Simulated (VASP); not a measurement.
Input of a VASP 6.6.1 run:

File INCAR:

```
SYSTEM = SmF
ALGO = Normal
EDIFF = 1E-6
ENCUT = 600
GGA = PE
GGA_COMPAT = .FALSE.
ISIF = 2
ISMEAR = 0
LASPH = .TRUE.
LCHARG = .FALSE.
LMAXMIX = 6
LREAL = .FALSE.
LWAVE = .FALSE.
NBANDS = 16
NELM = 200
PREC = Accurate
SIGMA = 0.1
```

File KPOINTS:

```
k-points
0
G
  6 6 4
  0 0 0
```

POSCAR

```
SmF
1.0
    3.4373598171     -1.5542206897      0.0000000000
    3.4373598171      1.5542206897      0.0000000000
   -0.0520045829      0.0000000000      3.9175561622
Sm F
1 1
Direct
    0.0000000000      0.0000000000      0.5000000000
    0.5000000000      0.5000000000      0.0000000000
```

Potentials or basis: VASP PAW PBE potentials, release 64 (Sm_3, F), 4f in core.

The run is started by

```console
$ cat potpaw_PBE.64/Sm_3/POTCAR potpaw_PBE.64/F/POTCAR > POTCAR
$ mpirun -np 1 vasp_std > vasp.out
```

Question: Predict the pressure.

Answer: 0.5 GPa.

Question: What does it give for the band gap on the k mesh?

Answer: Zero (bands 9 and 10 overlap by 1.41 eV).

Stress tensor (GPa, compression positive):
```
 1.13  0.00  0.12
 0.00  0.52  0.00
 0.12  0.00 -0.09
```

Caveat: the k points lie up to 0.40 Å⁻¹ apart, too coarse for converged energies and pressures of a metal; spin-orbit coupling is left out, which moves the levels of the heavy elements; the 4f electrons are frozen in the core, so they carry no moment and show no levels; the run has no spin polarisation. With open d or f shells a metallic result of PBE can be an artefact of self-interaction; +U or a hybrid may open a gap.

The PBE single point behind this (2 atoms in its input) needed 46 s of wall time on one MPI rank of AMD EPYC 7R43 (Zen 3). The host was shared with other jobs.
